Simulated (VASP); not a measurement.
Input of a VASP 6.6.1 run:

INCAR

```
PREC = Accurate ; ENCUT = 500
EDIFF = 1E-6 ; ISMEAR = 0
SIGMA = 0.2 ; LREAL = F
LASPH = T ; NELM = 120
ALGO = Normal ; ISIF = 2
LWAVE = F ; LCHARG = F
GGA = PE ; NBANDS = 36
GGA_COMPAT = F
```

The input KPOINTS:

```
Automatic mesh
0
Gamma
  5 5 5
```

POSCAR

```
Mo3W
1.0
    2.8271967712      1.6322828156      2.3225640655
   -2.8271967712      1.6322828156      2.3225640655
    0.0000000000     -3.2645656351      2.3225640627
Mo W
3 1
Direct
    0.0000000000      0.5000000000      0.5000000000
    0.5000000000      0.0000000000      0.5000000000
    0.5000000000      0.5000000000      0.0000000000
    0.0000000000      0.0000000000      0.0000000000
```

Potentials or basis: VASP PAW PBE potentials, release 64 (Mo_sv, W_sv).

The run is started by

```console
$ cat potpaw_PBE.64/Mo_sv/POTCAR potpaw_PBE.64/W_sv/POTCAR > POTCAR
$ mpirun -np 1 vasp_std > vasp.out
```

Predict the band gap on the k mesh.

zero (bands 28 and 29 overlap by 2.39 eV).

Predict the pressure.

0.4 GPa.

Stress tensor (GPa, compression positive):
```
0.64 0.00 0.00
0.00 0.64 0.00
0.00 0.00 0.07
```

Caveat: spin-orbit coupling is left out, which moves the levels of the heavy elements.

Run time: the PBE single point behind this (4 atoms in its input) took 33 s on one MPI rank of Intel Xeon (Emerald Rapids). The host was shared with other jobs.
